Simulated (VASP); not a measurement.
Input of a VASP 6.6.1 run:

INCAR

```
PREC = Accurate ; ENCUT = 400
EDIFF = 1E-8 ; ISMEAR = -1
SIGMA = 0.03 ; LREAL = F
LASPH = T ; NELM = 120
ALGO = Normal ; ISIF = 2
LWAVE = F ; LCHARG = F
GGA = CA ; LEFG = T
NBANDS = 12 ; GGA_COMPAT = F
```

KPOINTS

```
regular mesh
0
Gamma
  12 12 7
```

The input POSCAR:

```
Sb
1.0
    3.3690001795      0.0000000000      0.0000000000
   -1.6845000898      2.9176397408      0.0000000000
    0.0000000000      0.0000000000      5.2767000000
Sb
2
Direct
    0.3333333333      0.6666666667      0.2500000000
    0.6666666667      0.3333333333      0.7500000000
```

Potentials or basis: VASP PAW LDA potentials, release 64 (Sb).

The run is started by

```console
$ cat potpaw_LDA.64/Sb/POTCAR > POTCAR
$ mpirun -np 1 vasp_std > vasp.out
```

Problem. What does it give for the pressure?

Solution. -0.6 GPa.

Problem. What does it give for the band gap on the k mesh?

Solution. Zero (bands 5 and 6 overlap by 6.85 eV).

Electric field gradients, principal values (V/Å²):
```tsv
atom	least	middle	greatest (by size)
1 Sb	-10.444	-10.444	20.888
2 Sb	-10.444	-10.444	20.888
```

Caveat: the cell differs from its parent crystal (zz strain of -1 %); without QUAD_EFG the Cq values of the log hold for a quadrupole moment of 1 mb, not for the nuclei; spin-orbit coupling is left out, which moves the levels of the heavy elements.

Run time: the VASP run behind this (2 atoms in its input) took 21 s on one MPI rank of Intel Xeon 8481C. The host was shared with other jobs.
